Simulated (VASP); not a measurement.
# LiGeN (P1) in VASP: notebook

Runs on LiGeN. Level: PBE. Tasks: single point.

Everything below comes from runs of VASP 6.6.1. Logs are shortened: lines on timing, memory, paths and dates and some standing lists are left out, and cuts for length are marked.

## 1. The cell of the first run

The typed cell holds 6 atoms: a = 3.012 Å, b = 3.012 Å, c = 9.419 Å, α = 90.00°, β = 90.00°, γ = 120.00°.

## 2. Single point, PBE

Contents of INCAR:

```
SYSTEM = LiGeN
ALGO = Normal ; EDIFF = 1E-6
ENCUT = 520 ; GGA = PE
ISIF = 2 ; ISMEAR = 0
LASPH = .True. ; LCHARG = .False.
LREAL = .False. ; LWAVE = .False.
NBANDS = 31 ; NELM = 80
PREC = Accurate ; SIGMA = 0.01
```

Contents of KPOINTS:

```
k-points
0
Gamma
  3 3 1
  0 0 0
```

Contents of POSCAR:

```
LiGeN
1.0
    3.0124090000      0.0000000000      0.0000000000
   -1.5062040000      2.6088220000      0.0000000000
    0.0000000000      0.0000000000      9.4194590000
Li Ge N
2 2 2
Direct
    0.6849754955      0.3159740297      0.7325975940
    0.3204483190      0.6564989869      0.2317950532
   -0.0022214052      0.0020948152      0.4995773112
    0.0053340736      0.0014044653      0.9991452800
    0.3324221243      0.6582929000      0.5922093827
    0.6487511652      0.3372012349      0.1114521545
```

Potentials or basis: VASP PAW PBE potentials, release 64 (Li_sv, Ge_d, N).

Started as:

```sh
> cat potpaw_PBE.64/Li_sv/POTCAR potpaw_PBE.64/Ge_d/POTCAR potpaw_PBE.64/N/POTCAR > POTCAR
> mpirun -np 1 vasp_std > vasp.out
```

OUTCAR:

```text
SYSTEM = LiGeN
   EDIFF = 1E-6
   ENCUT = 520
   GGA = PE
   ISIF = 2
   ISMEAR = 0
   LASPH = .True.
   LREAL = .False.
   NELM = 80
   PREC = Accurate

 ion  position               nearest neighbor table
   1  0.685  0.316  0.733-   5 2.15   5 2.17   3 2.74
   2  0.320  0.656  0.232-   6 2.03   6 2.09   6 2.11
   3  0.998  0.002  0.500-   5 1.92   5 1.94   5 1.97   1 2.74
   4  0.005  0.001  0.999-   6 1.98   6 2.03   6 2.09
   5  0.332  0.658  0.592-   3 1.92   3 1.94   3 1.97   1 2.15   1 2.17
   6  0.649  0.337  0.111-   4 1.98   4 2.03   2 2.03   2 2.09   4 2.09   2 2.11

  LATTYP: Found a hexagonal cell.
 ALAT       =     3.0124090000
 C/A-ratio  =     3.1268858246

  Lattice vectors:

 A1 = (   3.0124090000,   0.0000000000,   0.0000000000)
 A2 = (  -1.5062040000,   2.6088220000,   0.0000000000)
 A3 = (   0.0000000000,   0.0000000000,   9.4194590000)

Analysis of symmetry for initial positions (statically):
=====================================================================
 Subroutine PRICEL returns:
 Original cell was already a primitive cell.

 Routine SETGRP: Setting up the symmetry group for a
 hexagonal supercell.

 Subroutine GETGRP returns: Found  1 space group operations
 (whereof  1 operations were pure point group operations)
 out of a pool of 24 trial point group operations.

The static configuration has the point symmetry C_1 .

Analysis of symmetry for dynamics (positions and initial velocities):
=====================================================================
 Subroutine PRICEL returns:
 Original cell was already a primitive cell.

 Routine SETGRP: Setting up the symmetry group for a
 hexagonal supercell.

 Subroutine GETGRP returns: Found  1 space group operations
 (whereof  1 operations were pure point group operations)
 out of a pool of 24 trial point group operations.

The dynamic configuration has the point symmetry C_1 .

 Subroutine INISYM returns: Found  1 space group operations
 (whereof  1 operations are pure point group operations),
 and found     1 'primitive' translations

----------------------------------------------------------------------------------------

                                     Primitive cell

  volume of cell :      74.0260

  direct lattice vectors                    reciprocal lattice vectors
     3.012409000  0.000000000  0.000000000     0.331960235  0.191657320  0.000000000
    -1.506204000  2.608822000  0.000000000     0.000000000  0.383314768  0.000000000
     0.000000000  0.000000000  9.419459000     0.000000000  0.000000000  0.106163210

  length of vectors
     3.012409000  3.012408126  9.419459000     0.383314657  0.383314768  0.106163210

  position of ions in fractional coordinates (direct lattice)
     0.684975495  0.315974030  0.732597594
     0.320448319  0.656498987  0.231795053
     0.997778595  0.002094815  0.499577311
     0.005334074  0.001404465  0.999145280
     0.332422124  0.658292900  0.592209383
     0.648751165  0.337201235  0.111452155

  ion indices of the primitive-cell ions
   primitive index   ion index
                 1           1
                 2           2
                 3           3
                 4           4
                 5           5
                 6           6

----------------------------------------------------------------------------------------

 KPOINTS: k-points

Automatic generation of k-mesh.
 Grid dimensions read from file:
 generate k-points for:    3    3    1

 Generating k-lattice:

  Cartesian coordinates                     Fractional coordinates (reciprocal lattice)
     0.110653412  0.063885773  0.000000000     0.333333333  0.000000000  0.000000000
     0.000000000  0.127771589  0.000000000     0.000000000  0.333333333  0.000000000
     0.000000000  0.000000000  0.106163210     0.000000000  0.000000000  1.000000000

  Length of vectors
     0.127771552  0.127771589  0.106163210

  Shift w.r.t. Gamma in fractional coordinates (k-lattice)
     0.000000000  0.000000000  0.000000000

 Subroutine IBZKPT returns following result:
 ===========================================

 Found      5 irreducible k-points:

 Following reciprocal coordinates:
            Coordinates               Weight
  0.000000  0.000000  0.000000      1.000000
  0.333333  0.000000  0.000000      2.000000
  0.000000  0.333333  0.000000      2.000000
 -0.333333  0.333333  0.000000      2.000000
  0.333333  0.333333  0.000000      2.000000
   k-points           NKPTS =      5   k-points in BZ     NKDIM =      5   number of bands    NBANDS=     31
   number of dos      NEDOS =    301   number of ions     NIONS =      6
   total plane-waves  NPLWV =  40320
   dimension x,y,z NGX =    24 NGY =   24 NGZ =   70
   dimension x,y,z NGXF=    48 NGYF=   48 NGZF=  140
   ions per type =               2   2   2
   NGX,Y,Z   is equivalent  to a cutoff of  13.24, 13.24, 12.35 a.u.
   NGXF,Y,Z  is equivalent  to a cutoff of  26.49, 26.49, 24.71 a.u.
 SYSTEM =  LiGeN
   PREC   = accura    normal or accurate (medium, high low for compatibility)
   ISTART =      0    job   : 0-new  1-cont  2-samecut
   ICHARG =      2    charge: 1-file 2-atom 10-const
   ISPIN  =      1    spin polarized calculation?
   LNONCOLLINEAR =      F non collinear calculations
   LSORBIT =      F    spin-orbit coupling
   LASPH  =      T    aspherical Exc in radial PAW
   ENCUT  =  520.0 eV  38.22 Ry    6.18 a.u.   5.60  5.60 17.51*2*pi/ulx,y,z
   NELM   =     80;   NELMIN=  2; NELMDL= -5     # of ELM steps
   EDIFF  = 0.1E-05   stopping-criterion for ELM
   LREAL  =      F    real-space projection
   EDIFFG = 0.1E-04   stopping-criterion for IOM
   NSW    =      0    number of steps for IOM
   IBRION =     -1    ionic relax: 0-MD 1-quasi-New 2-CG
   NFREE  =      0    steps in history (QN), initial steepest desc. (CG)
   ISIF   =      2    stress and relaxation
   ISYM   =      2    0-nonsym 1-usesym 2-fastsym
   POTIM  = 0.5000    time-step for ionic-motion
   TEBEG  =    0.0;   TEEND  =   0.0 temperature during run
   PSTRESS=    0.0 pullay stress
   NELECT =      44.0000    total number of electrons
   NUPDOWN=      -1.0000    fix difference up-down
   EMIN   =  10.00;   EMAX   =-10.00  energy-range for DOS
   EFERMI =   0.00;   METHOD = LEGACY
   ISMEAR =     0;   SIGMA  =   0.01  broadening in eV -4-tet -1-fermi 0-gaus
   EFERMI_NEDOS =   21; number of points for ismear=-14 and -15
   IALGO  =     38    algorithm
   IMIX   =      4    mixing-type and parameters
     AMIX     =   0.40;   BMIX     =  1.00
     AMIX_MAG =   1.60;   BMIX_MAG =  1.00
  volume/ion in A,a.u.               =      12.34        83.26
  Fermi-wavevector in a.u.,A,eV,Ry     =   1.376462  2.601136 25.778252  1.894648
  Thomas-Fermi vector in A             =   2.501705
   LORBIT       =      0    0 simple, 1 ext, 2 COOP (PROOUT), +10 PAW based schemes
   GGA     = PE    functional components
   LHFCALC =     F    Hartree Fock is set to
   AEXX    =    0.0000 exact exchange contribution
   IVDW    =     0    specifies the selected vdW correction
   LEPSILON=     F    determine dielectric tensor
   LRPA    =     F    only Hartree local field effects (RPA)
 non-spin polarized calculation
 Gauss-broadening in eV      SIGMA  =   0.01
  energy-cutoff  :      520.00
  volume of cell :       74.03
 maximum number of plane-waves:      1996
 NGX is ok and might be reduce to    24
   NGX = 11   NGY = 11   NGZ = 35

 number of electron      43.9999999 magnetization

 Free energy of the ion-electron system (eV)
  ---------------------------------------------------
  ext. energy  EPLUGINS =         0.00000000
  ---------------------------------------------------
  free energy    TOTEN  =       -30.42799890 eV

  energy without entropy =      -30.42799890  energy(sigma->0) =      -30.42799890

 E-fermi :   4.8895     XC(G=0): -10.3535

 val. band max:        4.7874414476   @ k =  -0.3333   0.3333   0.0000
 cond. band min:       6.8615700284   @ k =   0.3333   0.3333   0.0000
 fundamental gap:      2.0741285808
 Fermi energy:         4.8895185050

 k-point     1 :       0.0000    0.0000    0.0000
  band No.  band energies     occupation
      1     -40.9781      2.00000
      2     -40.2161      2.00000
      3     -19.5550      2.00000
      4     -19.5524      2.00000
      5     -19.4406      2.00000
      6     -19.4133      2.00000
[... 23 lines left out ...]
     30      13.0676      0.00000
     31      17.2419      0.00000

 k-point     2 :       0.3333    0.0000    0.0000
  band No.  band energies     occupation
      1     -40.9662      2.00000
      2     -40.2033      2.00000
      3     -19.5924      2.00000
      4     -19.4855      2.00000
      5     -19.4640      2.00000
      6     -19.4232      2.00000
[... 23 lines left out ...]
     30      13.5459      0.00000
     31      14.5584      0.00000

 k-point     3 :       0.0000    0.3333    0.0000
  band No.  band energies     occupation
      1     -40.9663      2.00000
      2     -40.2033      2.00000
      3     -19.5913      2.00000
      4     -19.4867      2.00000
      5     -19.4616      2.00000
      6     -19.4232      2.00000
[... 23 lines left out ...]
     30      13.5190      0.00000
     31      14.5260      0.00000

 k-point     4 :      -0.3333    0.3333    0.0000
  band No.  band energies     occupation
      1     -40.9663      2.00000
      2     -40.2031      2.00000
      3     -19.5941      2.00000
      4     -19.4836      2.00000
      5     -19.4619      2.00000
      6     -19.4167      2.00000
[... 23 lines left out ...]
     30      13.5654      0.00000
     31      14.3298      0.00000

 k-point     5 :       0.3333    0.3333    0.0000
  band No.  band energies     occupation
      1     -40.9603      2.00000
      2     -40.1968      2.00000
      3     -19.5634      2.00000
      4     -19.5022      2.00000
      5     -19.4524      2.00000
      6     -19.4504      2.00000
[... 23 lines left out ...]
     30      13.4667      0.00000
     31      14.4293      0.00000

------------------------ aborting loop because EDIFF is reached ----------------------------------------

  FORCE on cell =-STRESS in cart. coord.  units (eV):
  Direction    XX          YY          ZZ          XY          YZ          ZX
  --------------------------------------------------------------------------------------
  -------------------------------------------------------------------------------------
  Total        2.0351796      2.1324380      1.2156014     -0.0361347      0.4234936      0.0443812
  in kB       44.0482816     46.1532892     26.3097932     -0.7820788      9.1658582      0.9605624
  external PRESSURE =      38.8371213 kB  Pullay stress =       0.0000000 kB

 VOLUME and BASIS-vectors are now :
 -----------------------------------------------------------------------------
  energy-cutoff  :      520.00
  volume of cell :       74.03
      direct lattice vectors                 reciprocal lattice vectors
     3.012409000  0.000000000  0.000000000     0.331960235  0.191657320  0.000000000
    -1.506204000  2.608822000  0.000000000     0.000000000  0.383314768  0.000000000
     0.000000000  0.000000000  9.419459000     0.000000000  0.000000000  0.106163210

 POSITION                                       TOTAL-FORCE (eV/Angst)
 -----------------------------------------------------------------------------------
      1.58750      0.82432      6.90067        -0.069371      0.028735      0.060558
     -0.02350      1.71269      2.18338        -0.046348      0.064561      0.339912
      3.00256      0.00546      4.70575         0.230598     -0.312213     -2.122787
      0.01395      0.00366      9.41141        -0.423268     -0.023849      0.557336
      0.00987      1.71737      5.57829        -0.157992      0.282682      2.107141
      1.44641      0.87970      1.04982         0.466379     -0.039915     -0.942160
 -----------------------------------------------------------------------------------
    total drift:                                0.000145     -0.001320     -0.001220

  FREE ENERGIE OF THE ION-ELECTRON SYSTEM (eV)
  ---------------------------------------------------
  free  energy   TOTEN  =       -30.4279988960 eV

  energy  without entropy=      -30.4279988960  energy(sigma->0) =      -30.42799890
```

It took 12 s on 1 thread of AMD EPYC 9R45 (Zen 5), shared host; peak memory 0.16 GiB.

Results:

```yaml
Free_energy: -30.4280 eV
Largest_force: 2.158 eV/Å
Band_gap_on_the_k_mesh: 2.07 eV, indirect (least direct gap 2.10 eV)
```

Forces on the atoms (eV/Å):
```
Li  -0.069  0.029  0.061
Li  -0.046  0.065  0.340
Ge   0.231 -0.312 -2.123
Ge  -0.423 -0.024  0.557
N   -0.158  0.283  2.107
N    0.466 -0.040 -0.942
```

Caveat: the k points lie up to 0.80 Å⁻¹ apart; the cutoff is under 1.25 times the usual one of these potentials, so pressure, stress and relaxed cells hold a basis-set (Pulay) error; forces of over 1 eV/Å act on the atoms, so gaps and moduli don't describe the material at rest.

## 3. Single point, PBE

Contents of INCAR:

```
SYSTEM = LiGeN
  ALGO = Normal
  EDIFF = 1E-6
  ENCUT = 520
  GGA = PE
  ISIF = 2
  ISMEAR = 0
  LASPH = .TRUE.
  LCHARG = .FALSE.
  LREAL = .FALSE.
  LWAVE = .FALSE.
  NBANDS = 31
  NELM = 100
  PREC = Accurate
  SIGMA = 0.01
```

Contents of KPOINTS:

```
k-points
0
G
  3 3 1
  0 0 0
```

Contents of POSCAR:

```
LiGeN
1.0
    3.0124090000      0.0000000000      0.0000000000
   -1.5062040000      2.6088220000      0.0000000000
    0.0000000000      0.0000000000      9.4194590000
Li Ge N
2 2 2
Direct
    0.7034573565      0.2977520122      0.7212831438
    0.3056630205      0.6479215523      0.2225099127
   -0.0045414557      0.0032175442      0.4991546754
    0.0098512151      0.0028687277      1.0009710749
    0.3315531803      0.6546004289      0.5909303284
    0.6363955798      0.3407564794      0.1156619504
```

Potentials or basis: VASP PAW PBE potentials, release 64 (Li_sv, Ge_d, N).

Started as:

```sh
> cat potpaw_PBE.64/Li_sv/POTCAR potpaw_PBE.64/Ge_d/POTCAR potpaw_PBE.64/N/POTCAR > POTCAR
> mpirun -np 1 vasp_std > vasp.out
```

Run time: 14 s. Hardware: 1 thread of AMD EPYC 9R45 (Zen 5), shared host; peak memory 0.16 GiB.

The run converged. Its results:

```yaml
Free_energy: -30.2461 eV
Largest_force: 2.855 eV/Å
Band_gap_on_the_k_mesh: 2.01 eV, indirect (least direct gap 2.07 eV)
```

Forces on the atoms (eV/Å):
```
Li  -0.223  0.086  0.473
Li  -0.108  0.179  0.769
Ge   0.411 -0.495 -2.782
Ge  -0.675 -0.094  0.239
N   -0.177  0.404  2.404
N    0.772 -0.081 -1.103
```

Levels at points of the mesh, in eV from the valence-band top:
| k point | band 20 | band 21 | band 22 | band 23 | band 24 | band 25 |
| --- | --- | --- | --- | --- | --- | --- |
| (0.00, 0.00, 0.00) | -1.43 | -0.96 | -0.18 | 2.22 | 3.13 | 6.03 |

Caveat: the k points lie up to 0.80 Å⁻¹ apart; the cutoff is under 1.25 times the usual one of these potentials, so pressure, stress and relaxed cells hold a basis-set (Pulay) error; forces of over 1 eV/Å act on the atoms, so gaps and moduli don't describe the material at rest. A k mesh can miss the band edges.

## 4. Single point, PBE

Contents of INCAR:

```
SYSTEM = LiGeN
  PREC = Accurate
  ENCUT = 520
  EDIFF = 1E-7
  ISMEAR = 0
  SIGMA = 0.01
  LREAL = .FALSE.
  LASPH = .TRUE.
  NELM = 60
  ALGO = Normal
  ISIF = 2
  LWAVE = .FALSE.
  LCHARG = .FALSE.
  GGA = PE
  NBANDS = 31
```

Contents of KPOINTS:

```
regular mesh
0
G
  3 3 1
  0 0 0
```

Contents of POSCAR:

```
LiGeN
1.0
    3.0124090000      0.0000000000      0.0000000000
   -1.5062040000      2.6088220000      0.0000000000
    0.0000000000      0.0000000000      9.4194590000
Li Ge N
2 2 2
Direct
    0.7146432446      0.2846790620      0.7156401445
    0.2927508689      0.6461019571      0.2212672724
   -0.0062366118      0.0025931244      0.4963081213
    0.0117107390      0.0038630462      1.0028353008
    0.3315931909      0.6581115921      0.6008821738
    0.6363578327      0.3427079348      0.1142152644
```

Started as:

```sh
> cat potpaw_PBE.64/Li_sv/POTCAR potpaw_PBE.64/Ge_d/POTCAR potpaw_PBE.64/N/POTCAR > POTCAR
> mpirun -np 1 vasp_std > vasp.out
```

It took 15 s on 1 thread of AMD EPYC 9R45 (Zen 5), shared host; peak memory 0.16 GiB.

It converged, with:

| Property | Result |
| --- | --- |
| Free energy | -30.3747 eV |
| Largest force | 1.216 eV/Å |
| Band gap on the k mesh | 2.47 eV, indirect (least direct gap 2.49 eV) |

Forces on the atoms (eV/Å):
```
Li  -0.420  0.182  0.801
Li   0.013  0.190  0.687
Ge   0.371 -0.307 -1.116
Ge  -0.799 -0.106 -0.420
N    0.064  0.120  0.449
N    0.771 -0.079 -0.401
```

Levels at points of the mesh, in eV from the valence-band top:
```
           k point  band 18  band 19  band 20  band 21  band 22  band 23  band 24  band 25  band 26  band 27
(0.00, 0.00, 0.00)    -1.57    -1.35    -1.13    -0.78    -0.02     2.47     3.45     6.41     7.54     7.73
```

Caveat: the k points lie up to 0.80 Å⁻¹ apart; the cutoff is under 1.25 times the usual one of these potentials, so pressure, stress and relaxed cells hold a basis-set (Pulay) error; forces of over 1 eV/Å act on the atoms, so gaps and moduli don't describe the material at rest. A k mesh can miss the band edges.
